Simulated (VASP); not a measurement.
Input of a VASP 6.6.1 run:

The input INCAR:

```
PREC = Accurate ; ENCUT = 520
EDIFF = 1E-6 ; ISMEAR = -1
SIGMA = 0.06122561905347299 ; LREAL = F
LASPH = T ; NELM = 100
ALGO = Normal ; ISIF = 2
LWAVE = F ; LCHARG = T
GGA = PE ; LELF = T
LVHAR = T ; NBANDS = 18
```

The input KPOINTS:

```
regular mesh
0
Gamma
  13 13 13
```

File POSCAR:

```
Fe2O
1.0
    0.0000000000      2.4975324813      2.4975324813
    2.4975324813      0.0000000000      2.4975324813
    2.4975324813      2.4975324813      0.0000000000
Fe O
2 1
Direct
    0.2500000000      0.2500000000      0.2500000000
    0.7500000000      0.7500000000      0.7500000000
    0.0000000000      0.0000000000      0.0000000000
```

Potentials or basis: VASP PAW PBE potentials, release 64 (Fe, O).

Command:

```console
$ cat potpaw_PBE.64/Fe/POTCAR potpaw_PBE.64/O/POTCAR > POTCAR
$ mpirun -np 1 vasp_std > vasp.out
```

(1) What does it give for the pressure?

(2) What does it give for the band gap on the k mesh?

Results:

(1) -10.1 GPa.

(2) zero (band 11 reaches 6.70 eV, above the bottom of band 12 at 5.74 eV).

Caveat: the run has no spin polarisation.

The PBE single point behind this (3 atoms in its input) took 41 s of wall time on one MPI rank of Intel Xeon 6975P-C. The host was shared with other jobs, which can slow a run.
